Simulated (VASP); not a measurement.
# TiSn3O8 (Immm) in VASP: a series of runs

Runs on TiSn3O8. Level: PBE. Tasks: single point.

Program: VASP 6.6.1. These are calculated values, not measurements. Logs are shortened: lines on timing, memory, paths and dates and some standing lists are left out, and cuts for length are marked.

## 1. The cell of the first run

The structure is orthorhombic, space group Immm (No. 71). The conventional cell has a = 6.355 Å, b = 6.757 Å, c = 6.768 Å, α = 90.00°, β = 90.00°, γ = 90.00°. Within 2.6 Å of Ti (site symmetry mmm) lie 6 O at 1.98 to 2.03 Å. Sn (site symmetry 2mm) has 6 O at 2.07 to 2.10 Å within 2.7 Å. Within 2.7 Å of Sn (site symmetry mmm) lie 6 O at 2.05 to 2.10 Å. Within 2.6 Å of O (site symmetry m) lie 1 Ti at 1.98 Å and 2 Sn at 2.10 Å and 1 O at 2.56 Å. Within 3.2 Å of O (site symmetry m2m) lie 1 Ti at 2.03 Å and 2 Sn at 2.08 Å and 11 O at 2.71 to 3.18 Å. O (site symmetry m2m) has 3 Sn at 2.05 to 2.07 Å and 1 O at 2.65 Å within 2.7 Å.

## 2. Single point, PBE

Input file INCAR:

```
SYSTEM = TiSn3O8
  ALGO = Normal
  EDIFF = 1E-6
  ENCUT = 600
  GGA = PE
  GGA_COMPAT = .False.
  ISIF = 2
  ISMEAR = 0
  LASPH = .True.
  LCHARG = .True.
  LELF = .True.
  LREAL = .False.
  LVHAR = .True.
  LWAVE = .False.
  NBANDS = 63
  NELM = 120
  PREC = Accurate
  SIGMA = 0.01
```

Input file KPOINTS:

```
k-points
0
Gamma
  6 6 6
  0 0 0
```

Input file POSCAR:

```
TiSn3O8
1.0
   -3.1772905040      3.3784976207      3.3837916682
    3.1772905040     -3.3784976207      3.3837916682
    3.1772905040      3.3784976207     -3.3837916682
Ti Sn O
1 3 8
Direct
    0.5000000000      0.5000000000      0.0000000000
    0.0000000000      0.7488107527      0.7488107527
    0.0000000000      0.2511892473      0.2511892473
    0.5000000000      0.0000000000      0.5000000000
    0.6894512033      0.4516690280      0.7622178247
    0.6894512033      0.9272333786      0.2377821753
    0.7997506030      0.5000000000      0.2997506030
    0.8039758871      0.0000000000      0.8039758871
    0.3105487967      0.0727666214      0.7622178247
    0.3105487967      0.5483309720      0.2377821753
    0.2002493970      0.5000000000      0.7002493970
    0.1960241129      0.0000000000      0.1960241129
```

Potentials or basis: VASP PAW PBE potentials, release 64 (Ti_sv, Sn_d, O).

Started as:

```sh
> cat potpaw_PBE.64/Ti_sv/POTCAR potpaw_PBE.64/Sn_d/POTCAR potpaw_PBE.64/O/POTCAR > POTCAR
> mpirun -np 1 vasp_std > vasp.out
```

OUTCAR:

```text
SYSTEM = TiSn3O8
   EDIFF = 1E-6
   ENCUT = 600
   GGA = PE
   ISIF = 2
   ISMEAR = 0
   LASPH = .True.
   LREAL = .False.
   NELM = 120
   PREC = Accurate

 ion  position               nearest neighbor table
   1  0.500  0.500  0.000-   6 1.98   9 1.98   5 1.98  10 1.98   7 2.03  11 2.03   4 3.18   4 3.18

   2  0.000  0.749  0.749-   8 2.07  12 2.07  11 2.08   7 2.08   9 2.10   5 2.10   3 3.16   3 3.19
                             4 3.73   4 3.73   4 3.74   4 3.74
   3  0.000  0.251  0.251-   8 2.07  12 2.07  11 2.08   7 2.08   6 2.10  10 2.10   2 3.16   2 3.19
                             4 3.73   4 3.73   4 3.74   4 3.74
   4  0.500  0.000  0.500-   8 2.05  12 2.05  10 2.10   5 2.10   6 2.10   9 2.10   1 3.18   1 3.18
                             2 3.73   3 3.73   2 3.73   3 3.73   2 3.74   3 3.74   2 3.74   3 3.74
   5  0.689  0.452  0.762-   1 1.98   4 2.10   2 2.10
   6  0.689  0.927  0.238-   1 1.98   4 2.10   3 2.10
   7  0.800  0.500  0.300-   1 2.03   2 2.08   3 2.08
   8  0.804  0.000  0.804-   4 2.05   3 2.07   2 2.07
   9  0.311  0.073  0.762-   1 1.98   4 2.10   2 2.10
  10  0.311  0.548  0.238-   1 1.98   4 2.10   3 2.10
  11  0.200  0.500  0.700-   1 2.03   2 2.08   3 2.08
  12  0.196  0.000  0.196-   4 2.05   3 2.07   2 2.07

  LATTYP: Found a body centered orthorhombic cell.
 ALAT       =     6.3545810080
 B/A-ratio  =     1.0633266352
 C/A-ratio  =     1.0649928497

  Lattice vectors:

 A1 = (  -3.1772905040,   3.3784976207,   3.3837916682)
 A2 = (   3.1772905040,  -3.3784976207,   3.3837916682)
 A3 = (   3.1772905040,   3.3784976207,  -3.3837916682)

Analysis of symmetry for initial positions (statically):
=====================================================================
 Subroutine PRICEL returns:
 Original cell was already a primitive cell.

 Routine SETGRP: Setting up the symmetry group for a
 body centered orthorhombic supercell.

 Subroutine GETGRP returns: Found  8 space group operations
 (whereof  8 operations were pure point group operations)
 out of a pool of  8 trial point group operations.

The static configuration has the point symmetry D_2h.

Analysis of symmetry for dynamics (positions and initial velocities):
=====================================================================
 Subroutine PRICEL returns:
 Original cell was already a primitive cell.

 Routine SETGRP: Setting up the symmetry group for a
 body centered orthorhombic supercell.

 Subroutine GETGRP returns: Found  8 space group operations
 (whereof  8 operations were pure point group operations)
[... 135 lines left out ...]
   EMIN   =  10.00;   EMAX   =-10.00  energy-range for DOS
   EFERMI =   0.00;   METHOD = LEGACY
   ISMEAR =     0;   SIGMA  =   0.01  broadening in eV -4-tet -1-fermi 0-gaus
   EFERMI_NEDOS =   21; number of points for ismear=-14 and -15
   IALGO  =     38    algorithm
   IMIX   =      4    mixing-type and parameters
     AMIX     =   0.40;   BMIX     =  1.00
     AMIX_MAG =   1.60;   BMIX_MAG =  1.00
  volume/ion in A,a.u.               =      12.11        81.71
  Fermi-wavevector in a.u.,A,eV,Ry     =   1.454991  2.749533 28.803499  2.116997
  Thomas-Fermi vector in A             =   2.572077
   LORBIT       =      0    0 simple, 1 ext, 2 COOP (PROOUT), +10 PAW based schemes
   GGA     = PE    functional components
   LHFCALC =     F    Hartree Fock is set to
   AEXX    =    0.0000 exact exchange contribution
   IVDW    =     0    specifies the selected vdW correction
   LEPSILON=     F    determine dielectric tensor
   LRPA    =     F    only Hartree local field effects (RPA)
 non-spin polarized calculation
 Gauss-broadening in eV      SIGMA  =   0.01
  energy-cutoff  :      600.00
  volume of cell :      145.29
 maximum number of plane-waves:      4913
 NGX is ok and might be reduce to    48

 number of electron     101.9999987 magnetization

 Free energy of the ion-electron system (eV)
  ---------------------------------------------------
  ext. energy  EPLUGINS =         0.00000000
  ---------------------------------------------------
  free energy    TOTEN  =       -82.53385736 eV

  energy without entropy =      -82.53385736  energy(sigma->0) =      -82.53385736

 E-fermi :   5.5679     XC(G=0): -11.0412

 val. band max:        5.3459741915   @ k =   0.0000   0.0000   0.0000
 cond. band min:       7.0561020789   @ k =   0.0000   0.0000   0.0000
 fundamental gap:      1.7101278874
 Fermi energy:         5.5679114892

 k-point     1 :       0.0000    0.0000    0.0000
  band No.  band energies     occupation
      1     -51.6768      2.00000
      2     -27.9520      2.00000
      3     -27.9050      2.00000
      4     -27.8055      2.00000
      5     -15.6571      2.00000
      6     -15.5911      2.00000
[... 1573 lines left out ...]
     62      13.9901      0.00000
     63      14.4262      0.00000

 [... further k-points ...]

------------------------ aborting loop because EDIFF is reached ----------------------------------------

  FORCE on cell =-STRESS in cart. coord.  units (eV):
  Direction    XX          YY          ZZ          XY          YZ          ZX
  --------------------------------------------------------------------------------------
  -------------------------------------------------------------------------------------
  Total        0.5476678      0.2967231      0.2943251      0.0000000      0.0000000      0.0000000
  in kB        6.0392587      3.2720337      3.2455901      0.0000000      0.0000000      0.0000000
  external PRESSURE =       4.1856275 kB  Pullay stress =       0.0000000 kB

 VOLUME and BASIS-vectors are now :
 -----------------------------------------------------------------------------
  energy-cutoff  :      600.00
  volume of cell :      145.29
      direct lattice vectors                 reciprocal lattice vectors
    -3.177290504  3.378497621  3.383791668     0.000000000  0.147994776  0.147763234
     3.177290504 -3.378497621  3.383791668     0.157366788  0.000000000  0.147763234
     3.177290504  3.378497621 -3.383791668     0.157366788  0.147994776  0.000000000

 POSITION                                       TOTAL-FORCE (eV/Angst)
 -----------------------------------------------------------------------------------
      0.00000      0.00000      3.38379         0.000000      0.000000      0.000000
      4.75838      0.00000      0.00000         0.003564      0.000000      0.000000
      1.59620      0.00000      0.00000        -0.003564      0.000000      0.000000
      0.00000      3.37850      0.00000         0.000000      0.000000      0.000000
      1.66628      3.37850      1.28213         0.001679      0.000000      0.014023
      1.51101      0.00000      4.66592        -0.001679     -0.000000      0.014023
     -0.00000      2.02541      3.38379        -0.000000     -0.024526      0.000000
      0.00000      5.43246      0.00000         0.000000     -0.013876      0.000000
      1.66628      3.37850     -1.28213         0.001679      0.000000     -0.014023
      1.51101     -0.00000      2.10166        -0.001679      0.000000     -0.014023
      3.17729      1.35308      0.00000         0.000000      0.024526     -0.000000
      0.00000      1.32453      0.00000         0.000000      0.013876      0.000000
 -----------------------------------------------------------------------------------
    total drift:                                0.000000     -0.000000     -0.000000

  FREE ENERGIE OF THE ION-ELECTRON SYSTEM (eV)
  ---------------------------------------------------
  free  energy   TOTEN  =       -82.5338573585 eV

  energy  without entropy=      -82.5338573585  energy(sigma->0) =      -82.53385736
```

OSZICAR:

```text
N       E                     dE             d eps       ncg     rms          rms(c)
DAV:   1     0.169159976618E+04    0.16916E+04   -0.52248E+04  6448   0.263E+03
DAV:   2     0.275800541576E+03   -0.14158E+04   -0.13369E+04  6044   0.807E+02
DAV:   3    -0.672278451689E+02   -0.34303E+03   -0.33102E+03  7096   0.291E+02
DAV:   4    -0.992539905458E+02   -0.32026E+02   -0.31743E+02  7784   0.964E+01
DAV:   5    -0.100658653487E+03   -0.14047E+01   -0.14027E+01  8784   0.180E+01    0.283E+01
DAV:   6    -0.823144533448E+02    0.18344E+02   -0.70650E+01  8394   0.816E+01    0.948E+00
DAV:   7    -0.827751537128E+02   -0.46070E+00   -0.11038E+01  6950   0.196E+01    0.748E+00
DAV:   8    -0.825530783708E+02    0.22208E+00   -0.66179E-01  6944   0.646E+00    0.412E+00
DAV:   9    -0.825544927874E+02   -0.14144E-02   -0.44436E-01  7864   0.390E+00    0.134E+00
DAV:  10    -0.825338002108E+02    0.20693E-01   -0.78211E-02  7621   0.233E+00    0.453E-01
DAV:  11    -0.825339625772E+02   -0.16237E-03   -0.19560E-02  8416   0.860E-01    0.202E-01
DAV:  12    -0.825338719846E+02    0.90593E-04   -0.37860E-03  7962   0.474E-01    0.919E-02
DAV:  13    -0.825338705328E+02    0.14518E-05   -0.55618E-04  7602   0.187E-01    0.531E-02
DAV:  14    -0.825338543264E+02    0.16206E-04   -0.24475E-04  8775   0.101E-01    0.202E-02
DAV:  15    -0.825338597100E+02   -0.53836E-05   -0.49385E-05  8558   0.584E-02    0.144E-02
DAV:  16    -0.825338573579E+02    0.23521E-05   -0.11505E-05  6688   0.310E-02    0.339E-03
DAV:  17    -0.825338573585E+02   -0.55115E-09   -0.14604E-06  4742   0.835E-03
   1 F= -.82533857E+02 E0= -.82533857E+02  d E =0.000000E+00
```

stdout:

```text
POSCAR found type information on POSCAR TiSnO
 POSCAR found :  3 types and      12 ions
 scaLAPACK will be used
 LDA part: xc-table for (Slater+PW92), standard interpolation
 POSCAR, INCAR and KPOINTS ok, starting setup
 FFT: planning ... GRIDC
 FFT: planning ... GRID_SOFT
 FFT: planning ... GRID
 WAVECAR not read
 entering main loop
```

Run time: 26 min. Hardware: 1 thread of Intel Xeon 8259CL, shared host; peak memory 0.6 GiB.

What came out:

- Free energy: -82.5339 eV
- Pressure: 0.4 GPa
- Largest force: 0.025 eV/Å
- Band gap on the k mesh: 1.71 eV

Forces on the atoms (eV/Å):
```
Ti   0.000  0.000  0.000
Sn   0.004  0.000  0.000
Sn  -0.004  0.000  0.000
Sn   0.000  0.000  0.000
O    0.002  0.000  0.014
O   -0.002  0.000  0.014
O    0.000 -0.025  0.000
O    0.000 -0.014  0.000
O    0.002  0.000 -0.014
O   -0.002  0.000 -0.014
O    0.000  0.025  0.000
O    0.000  0.014  0.000
```

Caveat: spin-orbit coupling is left out, which moves the levels of the heavy elements. A k mesh can miss the band edges.

(Continued in part 2 of 2.)
